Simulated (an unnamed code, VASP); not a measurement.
**HfTe2: VASP beside the unnamed code**

File INCAR:

```
SYSTEM = HfTe2
PREC = Accurate
ENCUT = 400
EDIFF = 1E-6
ISMEAR = 0
SIGMA = 0.05
LREAL = .FALSE.
LASPH = .TRUE.
NELM = 120
ALGO = Normal
ISIF = 2
LWAVE = .FALSE.
LCHARG = .FALSE.
LDIPOL = .TRUE.
IDIPOL = 3
DIPOL = 0.5 0.5 0.305
GGA = PE
IVDW = 12
NBANDS = 18
GGA_COMPAT = .FALSE.
NELMDL = -8
```

KPOINTS

```
regular mesh
0
G
  9 9 1
  0 0 0
```

The input POSCAR:

```
HfTe2
1.0
    3.8655175352      0.0000000000      0.0000000000
   -1.9327587676      3.3476363843      0.0000000000
    0.0000000000      0.0000000000     19.2091257849
Hf Te
1 2
Direct
    0.0000000000      0.0000000000      0.3047802882
    0.3333333333      0.6666666667      0.4013262171
    0.3333333333      0.6666666667      0.2082343593
```

Input for the unnamed code:

```yaml
crystal:
  lattice:
    - [3.8655173959, 0.0, 0.0]
    - [-1.932758698, 3.3476362636, 0.0]
    - [0.0, 0.0, 19.2091257641]
  atoms:
    - { symbol: Hf, position: [0.0, 0.0, 0.304780288] }
    - { symbol: Te, position: [0.3333333333, 0.6666666667, 0.4013262164] }
    - { symbol: Te, position: [0.3333333333, 0.6666666667, 0.2082343595] }
basis:
  ecutwfc: 420
kpoints:
  mp_grid: { grid: [9, 9, 1] }
hamiltonian:
  xc: pbe
  pseudopotentials: { kind: paw, paw: { folder: soft_1 } }
  dispersion: d3bj
scf:
  occupations: { method: gaussian, width: 0.05 }
output:
  forces: true
  eigenvalues: true
efield:
  axis: 3
  dipole_correction: true
  ramp_width: 0.04
```

Alike in both runs: task single point; functional PBE; dispersion D3(BJ); k mesh 9 × 9 × 1; occupations gaussian, width 0.05 eV; no spin polarisation.

```csv
,VASP,unnamed code
version,VASP 6.6.1,unnamed code
potentials or method,"VASP PAW PBE potentials, release 64 (Hf_pv, Te), cutoff 400 eV","scalar-relativistic, plane waves, PAW"
valence electrons in the cell,22,58
```

```csv
,VASP,unnamed code,unnamed code less VASP
gap on the k mesh at the Fermi level (eV),0.25,0.24,-0.005
least direct gap on the mesh (eV),0.66,0.65,-0.003
rms of the force components (eV/Å),0.012,0.003,-0.0089
```

Atom by atom the forces differ by 0.009 eV/Å (rms over components). VASP's potentials hold 22 valence electrons a cell and the unnamed code's 58, so a difference there can come from the potentials and not from the codes.

Spin-orbit coupling is off throughout.

Run times:

- unnamed code: 10 s of wall time on 2 threads of an Arm Neoverse N1, started by `dft run input.yaml --threads 2 --pin off --max-ram 6144MiB --backend cpu --events-out ev --progress --plain --runs-dir out`.

Each run was timed once on a shared host, so it is rough. A time includes anything else that the run computed. The unnamed code was a development build.
